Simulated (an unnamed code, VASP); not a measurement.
KC: VASP beside the unnamed code

INCAR

```
SYSTEM = KC
  PREC = Accurate
  ENCUT = 600
  EDIFF = 1E-7
  ISMEAR = 0
  SIGMA = 0.1
  LREAL = .False.
  LASPH = .True.
  NELM = 120
  ALGO = Normal
  ISIF = 3
  LWAVE = .False.
  LCHARG = .False.
  GGA = PE
  IBRION = 2
  NSW = 90
  EDIFFG = -0.04
  GGA_COMPAT = .False.
  NELMIN = 4
```

Contents of KPOINTS:

```
Automatic mesh
0
Gamma
  6 6 6
  0 0 0
```

POSCAR

```
KC
1.0
    0.0000000000      2.8304919700      2.8304919700
    2.8304919700      0.0000000000      2.8304919700
    2.8304919700      2.8304919700      0.0000000000
K C
1 1
Direct
    0.0000000000      0.0000000000      0.0000000000
    0.2500000000      0.2500000000      0.2500000000
```

Input for the unnamed code:

```yaml
crystal:
  lattice:
    - [0.0, 2.83049197, 2.83049197]
    - [2.83049197, 0.0, 2.83049197]
    - [2.83049197, 2.83049197, 0.0]
  atoms:
    - { symbol: K, position: [0.0, 0.0, 0.0] }
    - { symbol: C, position: [0.25, 0.25, 0.25] }
basis:
  ecutwfc: 420
kpoints:
  mp_grid: { grid: [6, 6, 6] }
hamiltonian:
  xc: pbe
scf:
  occupations: { method: gaussian, width: 0.1 }
  lower_state_search: "off"
output:
  forces: true
  stress: true
  eigenvalues: true
relax:
  adjacent_minimum: "off"
  f_tol: 0.04
  max_steps: 70
  cell: { stress_tol: 0.4 }
```

Change from the starting cell: species swapped into the BeS type (F-43m, No. 216).

Alike in both runs: task relaxation of cell and atoms; functional PBE; k mesh 6 × 6 × 6; occupations gaussian, width 0.1 eV; no spin polarisation.

|  | VASP | unnamed code |
| --- | --- | --- |
| version | VASP 6.6.1 | unnamed code |
| potentials or method | VASP PAW PBE potentials, release 64 (K_sv, C), cutoff 600 eV | scalar-relativistic, plane waves, PAW |
| valence electrons in the cell | 13 | 13 |

```tsv
	VASP	unnamed code	unnamed code less VASP
gap on the k mesh at the Fermi level, each at its own relaxed structure (eV)	none	none	-
relaxed volume (Å³/atom)	35.03	34.95	-0.085
relaxed cell length with the largest relative difference (Å)	4.627	4.624	-0.0037
```

A gap of «none» marks a metal or a gap that the smearing closes.

Noted on VASP's run: the volume moved by over 15 %.

Time and hardware:

|  | VASP | unnamed code |
| --- | --- | --- |
| wall time | not given | 6.9 s |
| run on | 1 core | 1 thread |
| processor | Intel Xeon Platinum 8488C (Sapphire Rapids) | Intel Xeon 6975P-C (Granite Rapids) |
| launch command | `mpirun -np 1 vasp_std > vasp.out` | `dft run input.yaml --threads 1 --pin off --max-ram 2048MiB --backend cpu --events-out ev --progress --plain --runs-dir out` |

Each run was timed once on a host shared with other jobs, which can slow it. The unnamed code's time covers its whole relaxation, of 7 steps. The unnamed code was a development build.
